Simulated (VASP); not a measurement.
Write the native input for VASP 6.6.1 that does the following.

| Item | Value |
| --- | --- |
| Task | single point |
| Functional | PBE |
| Potentials or basis | VASP PAW PBE potentials, release 64 (Sb, Bi_d, O) |
| Cutoff | 520 eV |
| k mesh | 8 × 8 × 6 |
| Occupations | gaussian, width 0.1 eV |
| Spin | no spin polarisation |
| Dipole correction | no |
| Further INCAR settings | ALGO = Normal; EDIFF = 1e-06; NBANDS = 30 |

The structure of BiSb3O2 lies in POSCAR:

```
BiSb3O2
1.0
    5.6480308685      0.0000000000      0.0000000000
    0.0000000000      5.6480308685      0.0000000000
    0.0000000000      0.0000000000      6.5673882805
Sb Bi O
3 1 2
Direct
    0.0000000000      0.5000000000      0.5000000000
    0.5000000000      0.0000000000      0.5000000000
    0.5000000000      0.5000000000      0.5000000000
    0.0000000000      0.0000000000      0.0000000000
    0.0000000000      0.0000000000      0.6784262247
    0.0000000000      0.0000000000      0.3215737753
```

The cell was generated, and may not be a known phase.

These files were run (other wordings do the same):

INCAR

```
SYSTEM = BiSb3O2
ALGO = Normal
EDIFF = 1E-6
ENCUT = 520
GGA = PE
ISIF = 2
ISMEAR = 0
LASPH = .TRUE.
LCHARG = .FALSE.
LREAL = .FALSE.
LWAVE = .FALSE.
NBANDS = 30
NELM = 60
PREC = Accurate
SIGMA = 0.1
```

KPOINTS

```
k-points
0
G
  8 8 6
  0 0 0
```

Potentials or basis: VASP PAW PBE potentials, release 64 (Sb, Bi_d, O).

The run is started by

```sh
$ cat potpaw_PBE.64/Sb/POTCAR potpaw_PBE.64/Bi_d/POTCAR potpaw_PBE.64/O/POTCAR > POTCAR
$ mpirun -np 1 vasp_std > vasp.out
```

It gave:

```
Pressure               : 0.0 GPa
Largest force          : 0.084 eV/Å
Band gap on the k mesh : zero (bands 21 and 22 overlap by 0.54 eV)
```

Caveat: spin-orbit coupling is left out, which moves the levels of the heavy elements.

Wall time 9.9 min on 1 thread of Intel(R) Xeon(R) Platinum 8259CL CPU @ 2.50GHz (Skylake/Cascade Lake), on a shared host, peak memory 0.52 GiB.
